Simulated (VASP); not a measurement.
# Sn8O15 (a cell with a defect) in VASP: notebook

Runs on Sn8O15 (a cell with a defect). Level: PBE. Tasks: single point.

All numbers are computed with VASP 6.6.1; they aren't measurements. Logs are shortened: lines on timing, memory, paths and dates and some standing lists are left out, and cuts for length are marked.

### Step 1. The cell of the first run

The cell holds a defect, 23 atoms: a = 6.827 Å, b = 6.827 Å, c = 6.476 Å, α = 90.00°, β = 90.00°, γ = 90.00°.

### Step 2. Single point, PBE

Contents of INCAR:

```
SYSTEM = Sn8O15
PREC     = Accurate       ! precision mode
ENCUT    = 520            ! plane-wave cutoff, eV
EDIFF    = 1E-6           ! SCF threshold, eV
ISMEAR   = 0              ! smearing method
SIGMA    = 0.01           ! smearing width, eV
LREAL    = .FALSE.        ! projectors in reciprocal space
LASPH    = .TRUE.         ! aspherical terms in the spheres
NELM     = 120            ! most SCF steps
ALGO     = Normal         ! electronic algorithm
ISIF     = 2              ! what is computed and relaxed
LWAVE    = .FALSE.        ! write WAVECAR
LCHARG   = .FALSE.        ! write CHGCAR
GGA      = PE             ! functional
NBANDS   = 118            ! bands
GGA_COMPAT= .FALSE.
```

Contents of KPOINTS:

```
Automatic mesh
0
Gamma
  1 1 1
  0.25 0.25 0.25
```

Contents of POSCAR:

```
Sn8O15
1.0
    4.8274600300      4.8274600300      0.0000000000
   -4.8274600300      4.8274600300      0.0000000000
    0.0000000000      0.0000000000      6.4759066800
Sn O
8 15
Direct
    0.0041939867      0.4978045598      0.2534992409
    0.4970883814     -0.0007022217      0.2506441328
   -0.0005803473     -0.0013909325      0.0003457249
    0.5022238272      0.4990007507      0.0005111256
    0.0039566225      0.4992705070      0.7479134075
    0.4983106207     -0.0009428518      0.7507123180
   -0.0025070164     -0.0010589852      0.5004349908
    0.4994978358      0.4995401928      0.5006547096
    0.0028158753      0.8052196301      0.2523785837
    0.4899982007      0.3055913173      0.2512959647
    0.0005495877      0.1907249295      0.2512307874
    0.4898875722      0.6929958000      0.2508241524
    0.3054056064     -0.0011006058      0.0000625026
    0.8095315905      0.4997338408      0.0015541475
    0.1959757599      0.4980647990      0.0008859544
    0.6920802329      0.0012727040      0.0014600828
    0.0002573989      0.8062356309      0.7488160696
    0.4939711899      0.3053467474      0.7497704802
    0.0007985869      0.1919016774      0.7490870664
    0.4974371038      0.6930510199      0.7510544481
    0.3048519738      0.0005261073      0.5010272561
    0.8023264107      0.4993349834      0.5007004336
    0.6911267432     -0.0013206625      0.5000574973
```

Potentials or basis: VASP PAW PBE potentials, release 64 (Sn_d, O).

Started as:

```console
> cat potpaw_PBE.64/Sn_d/POTCAR potpaw_PBE.64/O/POTCAR > POTCAR
> mpirun -np 1 vasp_std > vasp.out
```

OUTCAR:

```text
SYSTEM = Sn8O15
   PREC = Accurate
   ENCUT = 520
   EDIFF = 1E-6
   ISMEAR = 0
   LREAL = .FALSE.
   LASPH = .TRUE.
   NELM = 120
   ISIF = 2
   GGA = PE

 ion  position               nearest neighbor table
   1  0.004  0.498  0.253-  15 2.10  11 2.10   9 2.10  14 2.10  22 2.11   5 3.20   5 3.27   8 3.74

   2  0.497  0.999  0.251-  13 2.08  21 2.09  23 2.09  10 2.09  12 2.09  16 2.09   6 3.24   6 3.24

   3  0.999  0.999  0.000-  11 2.09  13 2.09  17 2.09  19 2.10  16 2.10   9 2.10   7 3.24   7 3.24
[... 12 lines left out ...]
  10  0.490  0.306  0.251-   8 2.09   2 2.09   4 2.09
  11  0.001  0.191  0.251-   7 2.08   3 2.09   1 2.10
  12  0.490  0.693  0.251-   8 2.09   2 2.09   4 2.09
  13  0.305  0.999  0.000-   6 2.08   2 2.08   3 2.09
  14  0.810  0.500  0.002-   4 2.10   1 2.10   5 2.11
  15  0.196  0.498  0.001-   4 2.09   1 2.10   5 2.10
  16  0.692  0.001  0.001-   2 2.09   6 2.09   3 2.10
  17  0.000  0.806  0.749-   7 2.08   3 2.09   5 2.10
  18  0.494  0.305  0.750-   8 2.09   6 2.09   4 2.09
  19  0.001  0.192  0.749-   7 2.08   3 2.10   5 2.10
  20  0.497  0.693  0.751-   6 2.09   4 2.09   8 2.09
  21  0.305  0.001  0.501-   2 2.09   6 2.09   7 2.10
  22  0.802  0.499  0.501-   8 2.07   5 2.11   1 2.11
  23  0.691  0.999  0.500-   2 2.09   6 2.09   7 2.09

  LATTYP: Found a simple tetragonal cell.
 ALAT       =     6.8270594462
 C/A-ratio  =     0.9485645659

  Lattice vectors:

 A1 = (   4.8274600300,   4.8274600300,   0.0000000000)
 A2 = (  -4.8274600300,   4.8274600300,   0.0000000000)
 A3 = (   0.0000000000,   0.0000000000,   6.4759066800)

Analysis of symmetry for initial positions (statically):
=====================================================================
 Subroutine PRICEL returns:
 Original cell was already a primitive cell.

 Routine SETGRP: Setting up the symmetry group for a
 simple tetragonal supercell.

 Subroutine GETGRP returns: Found  1 space group operations
 (whereof  1 operations were pure point group operations)
 out of a pool of 16 trial point group operations.

The static configuration has the point symmetry C_1 .

Analysis of symmetry for dynamics (positions and initial velocities):
=====================================================================
 Subroutine PRICEL returns:
 Original cell was already a primitive cell.

 Routine SETGRP: Setting up the symmetry group for a
[... 130 lines left out ...]
   NSW    =      0    number of steps for IOM
   IBRION =     -1    ionic relax: 0-MD 1-quasi-New 2-CG
   NFREE  =      0    steps in history (QN), initial steepest desc. (CG)
   ISIF   =      2    stress and relaxation
   ISYM   =      2    0-nonsym 1-usesym 2-fastsym
   POTIM  = 0.5000    time-step for ionic-motion
   TEBEG  =    0.0;   TEEND  =   0.0 temperature during run
   PSTRESS=    0.0 pullay stress
   NELECT =     202.0000    total number of electrons
   NUPDOWN=      -1.0000    fix difference up-down
   EMIN   =  10.00;   EMAX   =-10.00  energy-range for DOS
   EFERMI =   0.00;   METHOD = LEGACY
   ISMEAR =     0;   SIGMA  =   0.01  broadening in eV -4-tet -1-fermi 0-gaus
   EFERMI_NEDOS =   21; number of points for ismear=-14 and -15
   IALGO  =     38    algorithm
   IMIX   =      4    mixing-type and parameters
     AMIX     =   0.40;   BMIX     =  1.00
     AMIX_MAG =   1.60;   BMIX_MAG =  1.00
  volume/ion in A,a.u.               =      13.12        88.56
  Fermi-wavevector in a.u.,A,eV,Ry     =   1.431977  2.706044 27.899528  2.050557
  Thomas-Fermi vector in A             =   2.551655
   LORBIT       =      0    0 simple, 1 ext, 2 COOP (PROOUT), +10 PAW based schemes
   GGA     = PE    functional components
   LHFCALC =     F    Hartree Fock is set to
   AEXX    =    0.0000 exact exchange contribution
   IVDW    =     0    specifies the selected vdW correction
   LEPSILON=     F    determine dielectric tensor
   LRPA    =     F    only Hartree local field effects (RPA)
 non-spin polarized calculation
 Gauss-broadening in eV      SIGMA  =   0.01
  energy-cutoff  :      520.00
  volume of cell :      301.83
 maximum number of plane-waves:      8114
 NGX is ok and might be reduce to    50

 number of electron     202.0000022 magnetization

 Free energy of the ion-electron system (eV)
  ---------------------------------------------------
  ext. energy  EPLUGINS =         0.00000000
  ---------------------------------------------------
  free energy    TOTEN  =      -140.46752553 eV

  energy without entropy =     -140.46752553  energy(sigma->0) =     -140.46752553

 E-fermi :   6.3803     XC(G=0): -10.8447

 val. band max:        6.3031534536   @ k =  -0.2500   0.2500   0.2500
 cond. band min:       8.0987558938   @ k =  -0.2500   0.2500   0.2500
 fundamental gap:      1.7956024402
 Fermi energy:         6.3803129807

 k-point     1 :       0.2500    0.2500    0.2500
  band No.  band energies     occupation
      1     -15.4978      2.00000
      2     -15.4818      2.00000
      3     -15.4221      2.00000
      4     -15.4051      2.00000
      5     -15.3265      2.00000
      6     -15.3023      2.00000
[... 453 lines left out ...]
    112      12.4965      0.00000
    113      12.7340      0.00000
 [bands above 113 left out]

------------------------ aborting loop because EDIFF is reached ----------------------------------------

  FORCE on cell =-STRESS in cart. coord.  units (eV):
  Direction    XX          YY          ZZ          XY          YZ          ZX
  --------------------------------------------------------------------------------------
  -------------------------------------------------------------------------------------
  Total        3.7378985      3.8287204      2.6620342     -2.7371101      0.1151559      0.0436264
  in kB       19.8413003     20.3233965     14.1304589    -14.5289722      0.6112639      0.2315749
  external PRESSURE =      18.0983852 kB  Pullay stress =       0.0000000 kB

 VOLUME and BASIS-vectors are now :
 -----------------------------------------------------------------------------
  energy-cutoff  :      520.00
  volume of cell :      301.83
      direct lattice vectors                 reciprocal lattice vectors
     4.827460030  4.827460030  0.000000000     0.103574136  0.103574136  0.000000000
    -4.827460030  4.827460030  0.000000000    -0.103574136  0.103574136  0.000000000
     0.000000000  0.000000000  6.475906680     0.000000000  0.000000000  0.154418532

 POSITION                                       TOTAL-FORCE (eV/Angst)
 -----------------------------------------------------------------------------------
     -2.38289      2.42338      1.64164        -0.018576      0.063848      0.060925
     -2.42440      7.22374      1.62315        -0.008477      0.001390      0.000518
      0.00391      9.64540      0.00224         0.026509     -0.023149      0.013181
      0.01556      4.83337      0.00331         0.027521     -0.023282      0.042186
     -2.39111      2.42931      4.84342         0.044151     -0.018710     -0.017398
     -2.41733      7.22848      4.86154        -0.024910      0.028940     -0.002995
[... 15 lines left out ...]
      1.46268      6.28372      3.24249         0.011765     -0.015510     -0.050125
     -1.48470      8.15747      3.23833         0.009566      0.017466      0.003644
 -----------------------------------------------------------------------------------
    total drift:                               -0.001664      0.003305      0.000667

  FREE ENERGIE OF THE ION-ELECTRON SYSTEM (eV)
  ---------------------------------------------------
  free  energy   TOTEN  =      -140.4675255319 eV

  energy  without entropy=     -140.4675255319  energy(sigma->0) =     -140.46752553
```

stdout:

```text
POSCAR found type information on POSCAR SnO
 POSCAR found :  2 types and      23 ions
 scaLAPACK will be used
 -----------------------------------------------------------------------------
|                                                                             |
|                                                                             |
|     You have a (more or less) 'large supercell' and for larger cells it     |
|     might be more efficient to use real-space projection operators.         |
|     Therefore, try LREAL= Auto in the INCAR file.                           |
|     Mind: For very accurate calculation, you might also keep the            |
|     reciprocal projection scheme (i.e. LREAL=.FALSE.).                      |
|                                                                             |
 -----------------------------------------------------------------------------

 LDA part: xc-table for (Slater+PW92), standard interpolation
 POSCAR, INCAR and KPOINTS ok, starting setup
 FFT: planning ... GRIDC
 FFT: planning ... GRID_SOFT
 FFT: planning ... GRID
 WAVECAR not read
 entering main loop
```

Wall time 6.5 min (1 thread of Intel Xeon (Emerald Rapids), shared host); peak memory 0.38 GiB.

What came out:

```yaml
Free_energy: -140.4675 eV
Pressure: 1.8 GPa
Largest_force: 0.102 eV/Å
Band_gap_on_the_k_mesh: 1.80 eV
```

Forces on the atoms (eV/Å):
```
Sn  -0.019  0.064  0.061
Sn  -0.008  0.001  0.001
Sn   0.027 -0.023  0.013
Sn   0.028 -0.023  0.042
Sn   0.044 -0.019 -0.017
Sn  -0.025  0.029 -0.003
Sn   0.009 -0.010 -0.017
Sn  -0.022 -0.038  0.001
O   -0.038  0.004 -0.028
O    0.050  0.027 -0.017
O   -0.047  0.062  0.050
O    0.017  0.061  0.007
O   -0.010 -0.015 -0.008
O    0.003 -0.026 -0.024
O   -0.001  0.027 -0.065
O    0.039 -0.018 -0.021
O    0.031  0.000  0.031
O   -0.014 -0.017  0.046
O   -0.009 -0.001 -0.003
O   -0.090 -0.042 -0.024
O    0.014 -0.046  0.023
O    0.012 -0.016 -0.050
O    0.010  0.017  0.004
```

Stress tensor (GPa, compression positive):
```
 1.98 -1.45  0.02
-1.45  2.03  0.06
 0.02  0.06  1.41
```

Caveat: spin-orbit coupling is left out, which moves the levels of the heavy elements.

### Step 3. Single point, PBE

Contents of INCAR:

```
PREC = Accurate
ENCUT = 520
EDIFF = 1E-6
ISMEAR = 0
SIGMA = 0.01
LREAL = F
LASPH = T
NELM = 120
ALGO = Normal
ISIF = 2
LWAVE = F
LCHARG = F
GGA = PE
NBANDS = 118
NELECT = 200.0
GGA_COMPAT = F
```

KPOINTS is that of step 2.

Contents of POSCAR:

```
Sn8O15
1.0
    4.8274600300      4.8274600300      0.0000000000
   -4.8274600300      4.8274600300      0.0000000000
    0.0000000000      0.0000000000      6.4759066800
Sn O
8 15
Direct
   -0.0182486486      0.4998117881      0.2305279104
    0.5001379269     -0.0015825442      0.2507322574
    0.0053003339     -0.0000802756     -0.0010061838
    0.4825077970      0.4982518242     -0.0009135833
   -0.0197228819      0.5002418070      0.7673288569
    0.5010541205     -0.0009430173      0.7475064609
    0.0025520366     -0.0014502663      0.4991657234
    0.5322374824      0.4998802557      0.4991462669
    0.0137828569      0.7997655749      0.2510697250
    0.4957659963      0.3100596047      0.2564119332
    0.0017789305      0.1991175388      0.2521852869
    0.4805365771      0.6871579912      0.2563559748
    0.3103991838      0.0049735014     -0.0012439132
    0.7861957808      0.5074807602     -0.0005116783
    0.1821905295      0.4921001819     -0.0017082917
    0.6971572403     -0.0057568451     -0.0002858293
    0.0127988403      0.8001404697      0.7468207296
    0.4968038138      0.3099748747      0.7424355490
    0.0015984970      0.1991648402      0.7463725609
    0.4857429196      0.6876759556      0.7420179415
    0.3071272572      0.0062593105      0.4993332735
    0.8342263892      0.5051556126      0.4985524609
    0.6966857544     -0.0084539214      0.4987037443
```

Potentials or basis: VASP PAW PBE potentials, release 64 (Sn_d, O).

Started as:

```console
> cat potpaw_PBE.64/Sn_d/POTCAR potpaw_PBE.64/O/POTCAR > POTCAR
> mpirun -np 1 vasp_std > vasp.out
```

It took 5.5 min on 1 thread of Intel Xeon 8481C, shared host; peak memory 0.38 GiB.

Results (log left out):

| Quantity | Value |
| --- | --- |
| Free energy | -153.8489 eV |
| Largest force | 0.072 eV/Å |

Forces on the atoms (eV/Å):
```
Sn  -0.004  0.012  0.021
Sn  -0.017  0.008 -0.005
Sn   0.006  0.007  0.027
Sn  -0.005  0.004  0.020
Sn   0.023 -0.004 -0.015
Sn   0.009 -0.025  0.008
Sn  -0.007  0.028 -0.023
Sn  -0.022 -0.015 -0.024
O   -0.031 -0.021  0.007
O    0.024 -0.048 -0.045
O    0.030  0.029  0.003
O   -0.004  0.068  0.024
O   -0.009 -0.034  0.003
O   -0.013 -0.056  0.017
O    0.021  0.057 -0.015
O    0.016  0.035 -0.020
O    0.005 -0.037  0.012
O   -0.007 -0.025  0.006
O    0.003  0.027 -0.033
O   -0.045 -0.001  0.008
O   -0.002 -0.042  0.014
O    0.022  0.002  0.006
O    0.005  0.030  0.007
```

Levels at points of the mesh, in eV from the Fermi level:
| k point | band 97 | band 98 | band 99 | band 100 | band 101 | band 102 | band 103 | band 104 |
| --- | --- | --- | --- | --- | --- | --- | --- | --- |
| (0.25, 0.25, 0.25) | -0.51 | -0.45 | -0.37 | -0.09 | 1.91 | 3.45 | 3.76 | 4.14 |

Caveat: the cell carries a net charge on a neutralising background, which shifts energy and pressure; the cell is charged against a uniform background, so pressure and absolute levels hang on convention; spin-orbit coupling is left out, which moves the levels of the heavy elements.
